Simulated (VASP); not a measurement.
Set up this calculation in VASP 6.6.1, as the native input.

```yaml
Task: single point
Functional: r2SCAN0
Potentials_or_basis: VASP PAW PBE potentials, release 64 (Ge_d)
Cutoff: 450 eV
k_mesh: 5 × 5 × 5
Occupations: fermi-dirac, width 0.05 eV
Spin: no spin polarisation
Dipole_correction: no
Grid_for_exact_exchange_PRECFOCK: Normal
Further_INCAR_settings: ALGO = Normal; EDIFF = 1e-06; NBANDS = 13
Share_of_exact_exchange: 0.25
```

Crystal: Ge.

```
Ge
1.0
     2.71047    0.00000    0.00000
     0.00000    2.71047    0.00000
     0.00000    0.00000    2.71047
Ge
1
Direct
  0.00000 0.00000 0.00000
```

This isn't the form of Ge at room conditions, which is diamond.

One way to write it, as run:

POSCAR

```
Ge
1.0
    2.7104700000      0.0000000000      0.0000000000
    0.0000000000      2.7104700000      0.0000000000
    0.0000000000      0.0000000000      2.7104700000
Ge
1
Direct
    0.0000000000      0.0000000000      0.0000000000
```

INCAR.step1

```
SYSTEM = Ge
ALGO = Normal
EDIFF = 1E-5
ENCUT = 450
GGA = PE
GGA_COMPAT = .FALSE.
ISIF = 2
ISMEAR = -1
LASPH = .TRUE.
LCHARG = .FALSE.
LREAL = .FALSE.
LWAVE = .TRUE.
NBANDS = 13
NELM = 120
PREC = Accurate
SIGMA = 0.05
```

INCAR.step2

```
SYSTEM = Ge
AEXX = 0.25
ALGO = Normal
EDIFF = 1E-6
ENCUT = 450
GGA_COMPAT = .FALSE.
ISIF = 2
ISMEAR = -1
ISTART = 1
LASPH = .TRUE.
LCHARG = .FALSE.
LHFCALC = .TRUE.
LMIXTAU = .TRUE.
LREAL = .FALSE.
LWAVE = .FALSE.
METAGGA = R2SCAN
NBANDS = 13
NELM = 120
PREC = Accurate
PRECFOCK = Normal
SIGMA = 0.05
```

KPOINTS

```
k-points
0
G
  5 5 5
  0 0 0
```

Potentials or basis: VASP PAW PBE potentials, release 64 (Ge_d).

Launch:

```sh
$ cat potpaw_PBE.64/Ge_d/POTCAR > POTCAR
$ cp INCAR.step1 INCAR
$ mpirun -np 1 vasp_std > vasp.out
$ cp INCAR.step2 INCAR
$ mpirun -np 1 vasp_std > vasp.out
```

Results of the run:

```yaml
Pressure: -2.9 GPa
Band_gap_on_the_k_mesh: zero (bands 7 and 8 overlap by 10.00 eV)
```

Caveat: the k points lie up to 0.46 Å⁻¹ apart, too coarse for converged energies and pressures of a metal; the PAW data sets were made with another functional, which shifts forces and pressure a little.

It took 3.7 min on 1 thread of Intel(R) Xeon(R) Processor (Emerald Rapids) (shared host), peak memory 0.13 GiB.
